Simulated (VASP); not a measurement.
# CF4 in VASP: further runs, part 2 of 3

VASP 6.6.1. Earlier steps stand in the parts before.

## Step 3: Single point, PBE+D3(BJ)

Contents of INCAR:

```
PREC     = Accurate       # precision mode
ENCUT    = 520            # plane-wave cutoff, eV
EDIFF    = 1E-6           # SCF threshold, eV
ISMEAR   = -1             # smearing method
SIGMA    = 0.05           # smearing width, eV
LREAL    = Auto         
LASPH    = True           # aspherical terms in the spheres
NELM     = 100            # most SCF steps
ALGO     = Normal         # electronic algorithm
ISIF     = 2              # what is computed and relaxed
LWAVE    = False          # write WAVECAR
LCHARG   = False          # write CHGCAR
GGA      = PE             # functional
IVDW     = 12             # dispersion correction
NBANDS   = 117            # bands
```

Contents of KPOINTS:

```
Automatic mesh
0
Gamma
  1 1 1
```

Contents of POSCAR:

```
CF4
1.0
    8.1733020000      0.0000000000      0.0000000000
    0.0000000000      8.1733020000      0.0000000000
    0.0000000000      0.0000000000      8.1733020000
C F
6 24
Direct
    0.8321973176      0.9887313597      0.0797719208
    0.3029375398      0.7871359703      0.0993723222
    0.0569170208      0.7916629044      0.6329999797
    0.6782448513      0.4609153069      0.8217241942
    0.1169661907      0.3479866522      0.4420000631
    0.6508874871      1.0219982083      0.5476733883
    0.6758712697      1.0072673199      0.0357872498
    0.8904479487      0.8460595240      0.0918478236
    0.9213289806      1.0718311889     -0.0287766193
    0.8435758277      1.0608074925      0.2234103181
    0.2673093445      0.8664184928      0.2370033556
    0.2606902327      0.8804642236     -0.0316273643
    0.4595327568      0.7472255399      0.1008282821
    0.2202292293      0.6423107821      0.1148373081
   -0.0224511464      0.7755861707      0.7751457122
   -0.0105832380      0.7162710983      0.5179424424
    0.0780957317      0.9367083218      0.5882567413
    0.2114445300      0.7128208403      0.6591338482
    0.8022950822      0.4949529578      0.9217816740
    0.5398674856      0.4493288025      0.9073688945
    0.6739503814      0.5883668559      0.7252148520
    0.7004880035      0.3073054195      0.7487182047
    0.0310890262      0.3775218388      0.3024848464
    0.0306240978      0.3956418104      0.5759483744
    0.1578187127      0.1813098305      0.4316125845
    0.2670157055      0.4229257649      0.4412047909
    0.6432406389      0.8710555416      0.4701649346
    0.5217597490      1.1099920204      0.4927017257
    0.6299290054      1.0089679789      0.7099089205
    0.7956147956      1.1032994988      0.5174041042
```

Potentials or basis: VASP PAW PBE potentials, release 64 (C, F).

Started as:

```bash
cat potpaw_PBE.64/C/POTCAR potpaw_PBE.64/F/POTCAR > POTCAR
mpirun -np 1 vasp_gam > vasp.out
```

OUTCAR:

```text
PREC = Accurate
   ENCUT = 520
   EDIFF = 1E-6
   ISMEAR = -1
   LREAL = Auto
   LASPH = True
   NELM = 100
   ISIF = 2
   GGA = PE
   IVDW = 12
 IVDW          = 12

 ion  position               nearest neighbor table
   1  0.832  0.989  0.080-   8 1.26  10 1.32   9 1.33   7 1.34
   2  0.303  0.787  0.099-  13 1.32  11 1.33  12 1.36  14 1.37
   3  0.057  0.792  0.633-  16 1.25  17 1.25  15 1.34  18 1.43
   4  0.678  0.461  0.822-  21 1.31  19 1.33  20 1.33  22 1.40
   5  0.117  0.348  0.442-  24 1.36  23 1.36  26 1.37  25 1.41
   6  0.651  0.022  0.548-  29 1.34  28 1.35  30 1.38  27 1.39
   7  0.676  0.007  0.036-   1 1.34
   8  0.890  0.846  0.092-   1 1.26
   9  0.921  0.072  0.971-   1 1.33
  10  0.844  0.061  0.223-   1 1.32
  11  0.267  0.866  0.237-   2 1.33
  12  0.261  0.880  0.968-   2 1.36
[... 16 lines left out ...]
  29  0.630  0.009  0.710-   6 1.34
  30  0.796  0.103  0.517-   6 1.38

  LATTYP: Found a simple cubic cell.
 ALAT       =     8.1733020000

  Lattice vectors:

[... 213 lines left out ...]
 cond. band min:       2.3740006672   @ k =   0.0000   0.0000   0.0000
 fundamental gap:      8.3091528858
 Fermi energy:        -4.6047446883

 k-point     1 :       0.0000    0.0000    0.0000
  band No.  band energies     occupation
      1     -31.8153      2.00000
      2     -31.4617      2.00000
      3     -30.9223      2.00000
      4     -30.7536      2.00000
      5     -30.4153      2.00000
      6     -30.2080      2.00000
[... 100 lines left out ...]
    107       5.4476      0.00000
    108       5.6730      0.00000
 [bands above 108 left out]

------------------------ aborting loop because EDIFF is reached ----------------------------------------

 Edisp (eV)   -0.90373

 E8    (eV) :    -0.2079

  FORCE on cell =-STRESS in cart. coord.  units (eV):
  Direction    XX          YY          ZZ          XY          YZ          ZX
  --------------------------------------------------------------------------------------
  -------------------------------------------------------------------------------------
  Total       0.98999     6.56166     7.03235     2.93833     0.01583     2.43411
  in kB       2.90501    19.25448    20.63567     8.62220     0.04645     7.14264
  external pressure =       14.27 kB  Pullay stress =        0.00 kB

 VOLUME and BASIS-vectors are now :
 -----------------------------------------------------------------------------
  energy-cutoff  :      520.00
  volume of cell :      546.00
      direct lattice vectors                 reciprocal lattice vectors
     8.173302000  0.000000000  0.000000000     0.122349572  0.000000000  0.000000000
     0.000000000  8.173302000  0.000000000     0.000000000  0.122349572  0.000000000
     0.000000000  0.000000000  8.173302000     0.000000000  0.000000000  0.122349572

 POSITION                                       TOTAL-FORCE (eV/Angst)
 -----------------------------------------------------------------------------------
      6.80180      8.08120      0.65200        -0.584616      3.450414     -0.327891
      2.47600      6.43350      0.81220        -0.794611     -0.902989      0.876225
      0.46520      6.47050      5.17370         3.268442     -2.671657      3.076845
      5.54350      3.76720      6.71620         0.271042     -1.379809      0.953817
      0.95600      2.84420      3.61260         1.341142     -1.134217     -1.067318
      5.31990      0.17980      4.47630        -0.608229      0.330342     -0.402814
[... 22 lines left out ...]
      5.14860      0.07330      5.80230         0.443687     -0.825848     -0.299294
      6.50280      0.84430      4.22890        -1.365491     -1.117198      0.216010
 -----------------------------------------------------------------------------------
    total drift:                               -0.020162     -0.004119      0.001683

  FREE ENERGIE OF THE ION-ELECTRON SYSTEM (eV)
  ---------------------------------------------------
  free  energy   TOTEN  =      -152.5668848974 eV

  energy  without entropy=     -152.5668848974  energy(sigma->0) =     -152.56688490
```

OSZICAR:

```text
N       E                     dE             d eps       ncg     rms          rms(c)
DAV:   1     0.195559243364E+04    0.19556E+04   -0.12255E+05   258   0.160E+03
DAV:   2    -0.160569331003E+01   -0.19572E+04   -0.18805E+04   279   0.405E+02
DAV:   3    -0.159271898684E+03   -0.15767E+03   -0.15704E+03   268   0.125E+02
DAV:   4    -0.162087936939E+03   -0.28160E+01   -0.28080E+01   284   0.183E+01
DAV:   5    -0.162153330291E+03   -0.65393E-01   -0.65329E-01   276   0.259E+00    0.241E+01
DAV:   6    -0.151660202118E+03    0.10493E+02   -0.42747E+01   276   0.220E+01    0.110E+01
DAV:   7    -0.151681817551E+03   -0.21615E-01   -0.32738E+00   268   0.606E+00    0.569E+00
DAV:   8    -0.151657304831E+03    0.24513E-01   -0.21920E-01   276   0.214E+00    0.122E+00
DAV:   9    -0.151662661503E+03   -0.53567E-02   -0.43397E-02   268   0.909E-01    0.299E-01
DAV:  10    -0.151663156961E+03   -0.49546E-03   -0.74170E-03   284   0.371E-01    0.149E-01
DAV:  11    -0.151663096954E+03    0.60006E-04   -0.11303E-03   268   0.175E-01    0.515E-02
DAV:  12    -0.151663123145E+03   -0.26190E-04   -0.16759E-04   260   0.718E-02    0.200E-02
DAV:  13    -0.151663144797E+03   -0.21653E-04   -0.94674E-05   268   0.584E-02    0.144E-02
DAV:  14    -0.151663150377E+03   -0.55795E-05   -0.20986E-05   260   0.278E-02    0.749E-03
DAV:  15    -0.151663153819E+03   -0.34422E-05   -0.11006E-05   276   0.170E-02    0.549E-03
DAV:  16    -0.151663155159E+03   -0.13399E-05   -0.15243E-06   172   0.996E-03    0.239E-03
DAV:  17    -0.151663155547E+03   -0.38818E-06   -0.15342E-06   180   0.624E-03
   1 F= -.15256688E+03 E0= -.15256688E+03  d E =-.884515E-11
```

It took 1.8 min on 1 thread of Intel Xeon Platinum 8259CL at 2.50GHz (Skylake/Cascade Lake), shared host; peak memory 0.5 GiB.

Results:

```
Free energy                : -152.5669 eV
Pressure                   : 1.4 GPa
Largest force              : 5.224 eV/Å
Dispersion energy per atom : -0.030 eV
```

Forces on the atoms (eV/Å):
```
C   -0.585  3.450 -0.328
C   -0.795 -0.903  0.876
C    3.268 -2.672  3.077
C    0.271 -1.380  0.954
C    1.341 -1.134 -1.067
C   -0.608  0.330 -0.403
F   -0.901 -1.075 -0.492
F    0.345 -3.905 -0.033
F    0.771  0.700 -0.943
F    0.443  0.897  1.635
F   -0.103  1.182  0.490
F    0.300 -0.933  0.639
F    1.006  0.308 -0.662
F   -0.376  0.345 -1.240
F   -0.533  0.289  0.250
F   -2.691 -2.787 -3.209
F    0.862  4.209 -0.073
F   -0.790  0.820 -0.071
F    0.835 -0.856  0.900
F   -0.551 -0.003  0.154
F   -0.723  0.316 -2.075
F    0.116  2.232  0.267
F    0.331  0.473  0.991
F    0.681 -1.004 -1.009
F   -0.966  1.535  0.904
F   -1.250  0.193  0.022
F    0.660  1.294  0.888
F    0.563  0.021 -0.359
F    0.444 -0.826 -0.299
F   -1.365 -1.117  0.216
```

Stress tensor (GPa, compression positive):
```
0.29 0.86 0.71
0.86 1.93 0.00
0.71 0.00 2.06
```

Levels at points of the mesh, in eV from the Fermi level:
```csv
k point,band 94,band 95,band 96,band 97,band 98,band 99
"(0.00, 0.00, 0.00)",-1.55,-1.44,-1.33,6.98,8.80,8.95
```

Caveat: the k points lie up to 0.77 Å⁻¹ apart; the atoms stand as in a frame of molecular dynamics.

## Step 4: Single point, PBE+D3(BJ)

Contents of INCAR:

```
SYSTEM = CF4
PREC     = Accurate       ! precision mode
ENCUT    = 520            ! plane-wave cutoff, eV
EDIFF    = 1E-6           ! SCF threshold, eV
ISMEAR   = -1             ! smearing method
SIGMA    = 0.05           ! smearing width, eV
LREAL    = Auto         
LASPH    = .TRUE.         ! aspherical terms in the spheres
NELM     = 80             ! most SCF steps
ALGO     = Normal         ! electronic algorithm
ISIF     = 2              ! what is computed and relaxed
LWAVE    = .FALSE.        ! write WAVECAR
LCHARG   = .TRUE.         ! write CHGCAR
GGA      = PE             ! functional
IVDW     = 12             ! dispersion correction
LELF     = .TRUE.         ! ELF
LVHAR    = .TRUE.       
NBANDS   = 117            ! bands
```

Contents of KPOINTS:

```
Automatic mesh
0
G
  1 1 1
  0 0 0
```

Contents of POSCAR:

```
CF4
1.0
    8.1733020000      0.0000000000      0.0000000000
    0.0000000000      8.1733020000      0.0000000000
    0.0000000000      0.0000000000      8.1733020000
C F
6 24
Direct
    0.8930662295      1.0200039103      0.0392252727
    0.3549483428      0.8237796670      0.1200738698
    0.0563297429      0.7519604684      0.6279714123
    0.6552798367      0.4260456790      0.8398931056
    0.1550046725      0.2844627545      0.4758664246
    0.6437545071      1.0169818759      0.5335664827
    0.7495257119      1.0440333662     -0.0294740118
    0.9265288374      0.8651705272      0.0376224933
    0.9921571477      1.1147269488     -0.0566111469
    0.9032579489      1.0636582375      0.1953188564
    0.3398014658      0.8425358564      0.2788713790
    0.2739406913      0.9405745683      0.0502489691
    0.5041903505      0.8367242517      0.0656894851
    0.2858085998      0.6750148227      0.0733852732
   -0.0808118922      0.7652965717      0.7017849090
    0.0310767912      0.6457610400      0.4993453074
    0.1135771075      0.8938492668      0.5737950219
    0.1724394865      0.6834691781      0.7274049093
    0.7624702966      0.3824035867      0.9603707290
    0.5041903505      0.3614818099      0.8754601262
    0.6428858251      0.5871433602      0.8205251684
    0.7176414135      0.3671833000      0.7060304391
    0.0566478517      0.3471302051      0.3651155922
    0.0669129808      0.2170970802      0.5983261110
    0.2297235560      0.1550046725      0.4024933864
    0.2597848458      0.4037291171      0.5032604937
    0.6282650513      0.8548319883      0.5149448778
    0.5507810674      1.1021861177      0.4214820399
    0.5869476009      1.0502364895      0.6798353958
    0.8002885492      1.0507748276      0.5267638465
```

Started as:

```bash
cat potpaw_PBE.64/C/POTCAR potpaw_PBE.64/F/POTCAR > POTCAR
mpirun -np 1 vasp_gam > vasp.out
```

It took 1.9 min on 1 thread of Intel Xeon Platinum 8259CL at 2.50GHz (Skylake/Cascade Lake), shared host; peak memory 0.52 GiB.

It converged, with:

* Free energy: -153.0285 eV
* Pressure: 2.6 GPa
* Largest force: 3.209 eV/Å
* Dispersion energy per atom: -0.030 eV

Forces in eV/Å, atoms in the order of the input:
```
C    0.444  1.573 -0.759
C   -1.377 -1.511 -0.627
C    2.241 -1.825 -1.394
C   -0.271 -0.460  1.382
C   -0.367 -1.608 -1.766
C   -1.222 -0.470 -0.394
F   -1.995  0.009  0.321
F    0.934 -2.233 -0.724
F    0.965 -0.519  0.606
F   -0.302  1.065  0.603
F    0.469 -0.464  1.407
F   -1.884  1.902 -1.309
F    2.083 -0.743  0.106
F    0.734  0.671  0.461
F   -2.085  0.635  1.600
F    0.314  0.655  0.175
F   -0.029  0.243 -0.157
F   -0.421  0.240 -0.140
F   -0.652  0.790  0.277
F    0.900  0.374 -0.298
F   -0.190  0.555  0.639
F    0.159 -0.999 -1.973
F   -1.962  0.392 -1.014
F    0.663  1.333  0.628
F    0.668  0.077  0.208
F    1.124 -0.027  1.862
F   -0.375 -0.616 -0.905
F    1.151 -0.655  0.364
F   -0.683  0.756  1.430
F    0.967  0.863 -0.605
```

Stress tensor (GPa, compression positive):
```
 3.35 -1.28 -0.37
-1.28  1.86  1.34
-0.37  1.34  2.56
```

Levels at points of the mesh, in eV from the Fermi level:
```
           k point  band 92  band 93  band 94  band 95  band 96  band 97  band 98  band 99  band 100  band 101
(0.00, 0.00, 0.00)    -1.45    -1.38    -1.30    -1.30    -1.22     7.31     9.35     9.43      9.65      9.66
```

Caveat: the k points lie up to 0.77 Å⁻¹ apart; the atoms stand as in a frame of molecular dynamics.

## Step 5: Single point, PBE+D3(BJ)

Contents of INCAR:

```
SYSTEM = CF4
PREC = Accurate
ENCUT = 520
EDIFF = 1E-7
ISMEAR = -1
SIGMA = 0.05
LREAL = Auto
LASPH = .TRUE.
NELM = 60
ALGO = Normal
ISIF = 2
LWAVE = .FALSE.
LCHARG = .FALSE.
GGA = PE
IVDW = 12
NBANDS = 117
```

Contents of KPOINTS:

```
regular mesh
0
G
  1 1 1
  0 0 0
```

Contents of POSCAR:

```
CF4
1.0
    8.1733020000      0.0000000000      0.0000000000
    0.0000000000      8.1733020000      0.0000000000
    0.0000000000      0.0000000000      8.1733020000
C F
6 24
Direct
    0.9458478348      1.0223652570     -0.0051631519
    0.3931581141      0.8106760279      0.0698249006
    0.0624472215      0.6639299514      0.5802306094
    0.6298923006      0.4233050486      0.8734046533
    0.1666768217      0.2212324958      0.4897653360
    0.6249126730      1.0468963462      0.4748142183
    0.8019402684      1.0464558877     -0.0849840126
    0.9558682647      0.8615734498      0.0281036966
    1.0803711890      1.0538213319     -0.0880060470
    0.9449913878      1.1066029372      0.1365910620
    0.3658129848      0.7479474024      0.2108817220
    0.3523545319      0.9775608438      0.0804693134
    0.5590029587      0.7948684632      0.0465540121
    0.3170322105      0.7518136489     -0.0574431240
    0.0032422637      0.7936939073      0.6577880029
   -0.0616152444      0.5925389763      0.5009847917
    0.1713628103      0.7101046798      0.4688924990
    0.1268398011      0.5681424717      0.6959365994
    0.7172621298      0.3898302057      0.9981767467
    0.5621595776      0.2809146169      0.8232535639
    0.5071879150      0.5199612103      0.9175116740
    0.7203698089      0.4973632444      0.7467483766
    0.0563786827      0.3258903195      0.4165880571
    0.0846536687      0.1605593431      0.6087135897
    0.2358287997      0.1106896576      0.3911882860
    0.2925500612      0.3250950473      0.5424857665
    0.5984729305      0.8869120461      0.4228034153
    0.5836808673      1.1383037113      0.3466775117
    0.5454588611      1.0550081228      0.6174004093
    0.7854964860      1.0619086386      0.5023551069
```

Potentials or basis: VASP PAW PBE potentials, release 64 (C, F).

Started as:

```bash
cat potpaw_PBE.64/C/POTCAR potpaw_PBE.64/F/POTCAR > POTCAR
mpirun -np 1 vasp_gam > vasp.out
```

OUTCAR:

```text
SYSTEM = CF4
   PREC = Accurate
   ENCUT = 520
   EDIFF = 1E-7
   ISMEAR = -1
   LREAL = Auto
   LASPH = .TRUE.
   NELM = 60
   ISIF = 2
   GGA = PE
   IVDW = 12
 IVDW          = 12

 ion  position               nearest neighbor table
   1  0.946  0.022  0.995-   9 1.32   8 1.34  10 1.35   7 1.36
   2  0.393  0.811  0.070-  11 1.28  14 1.30  13 1.37  12 1.41
   3  0.062  0.664  0.580-  15 1.33  17 1.33  18 1.34  16 1.34
   4  0.630  0.423  0.873-  19 1.27  21 1.33  20 1.35  22 1.41
   5  0.167  0.221  0.490-  24 1.28  25 1.34  23 1.38  26 1.40
[... 370 lines left out ...]
  Total       2.01143     5.94595     6.09153    -0.37013    -0.29076     0.72558
  in kB       5.90232    17.44775    17.87492    -1.08611    -0.85320     2.12913
  external pressure =       13.74 kB  Pullay stress =        0.00 kB

 VOLUME and BASIS-vectors are now :
 -----------------------------------------------------------------------------
  energy-cutoff  :      520.00
  volume of cell :      546.00
      direct lattice vectors                 reciprocal lattice vectors
     8.173302000  0.000000000  0.000000000     0.122349572  0.000000000  0.000000000
     0.000000000  8.173302000  0.000000000     0.000000000  0.122349572  0.000000000
     0.000000000  0.000000000  8.173302000     0.000000000  0.000000000  0.122349572

 POSITION                                       TOTAL-FORCE (eV/Angst)
 -----------------------------------------------------------------------------------
      7.73070      0.18280      8.13110        -0.609508     -1.274251      0.865549
      3.21340      6.62590      0.57070         2.243545      3.158980     -0.588732
      0.51040      5.42650      4.74240        -0.759547      0.153152      0.054176
      5.14830      3.45980      7.13860        -1.209954     -0.026177     -2.401751
      1.36230      1.80820      4.00300         0.954707      3.325366     -1.095261
      5.10760      0.38330      3.88080         0.693071     -3.262659     -0.673744
[... 22 lines left out ...]
      4.45820      0.44960      5.04620        -0.444761      1.168898     -0.544189
      6.42010      0.50600      4.10590         0.236021      0.513400      0.177159
 -----------------------------------------------------------------------------------
    total drift:                               -0.013891      0.014558     -0.002300

  FREE ENERGIE OF THE ION-ELECTRON SYSTEM (eV)
  ---------------------------------------------------
  free  energy   TOTEN  =      -152.8566144902 eV

  energy  without entropy=     -152.8566144901  energy(sigma->0) =     -152.85661449
```

It took 1.8 min on 1 thread of Intel Xeon Platinum 8259CL at 2.50GHz (Skylake/Cascade Lake), shared host; peak memory 0.5 GiB.

What came out:

```yaml
Free_energy: -152.8566 eV
Pressure: 1.4 GPa
Largest_force: 3.919 eV/Å
Dispersion_energy_per_atom: -0.030 eV
```

Forces in eV/Å, atoms in the order of the input:
```
C   -0.610 -1.274  0.866
C    2.244  3.159 -0.589
C   -0.760  0.153  0.054
C   -1.210 -0.026 -2.402
C    0.955  3.325 -1.095
C    0.693 -3.263 -0.674
F    0.947  0.440 -0.098
F   -0.414 -0.719  0.510
F    0.100  1.240 -0.953
F   -0.122  0.242 -0.211
F   -1.430 -1.568  1.625
F    0.544 -1.044 -0.198
F   -0.351  0.653 -0.333
F   -0.996 -0.711 -0.392
F   -0.330  1.241  0.359
F   -0.317 -0.377  0.042
F    0.821  0.053 -0.114
F    0.320 -0.623 -0.180
F    2.371 -0.055  2.090
F    0.178  0.169 -0.763
F   -0.317  0.522 -0.301
F   -0.936 -0.928  1.418
F    0.797 -0.906 -1.057
F   -0.183 -1.653  1.921
F   -0.704  0.036  0.013
F   -0.636 -1.125 -0.046
F    0.144  0.321  0.081
F   -0.588  1.035  0.792
F   -0.445  1.169 -0.544
F    0.236  0.513  0.177
```

Caveat: the k points lie up to 0.77 Å⁻¹ apart; the atoms stand as in a frame of molecular dynamics.

(Part 2 of 3 ends here.)
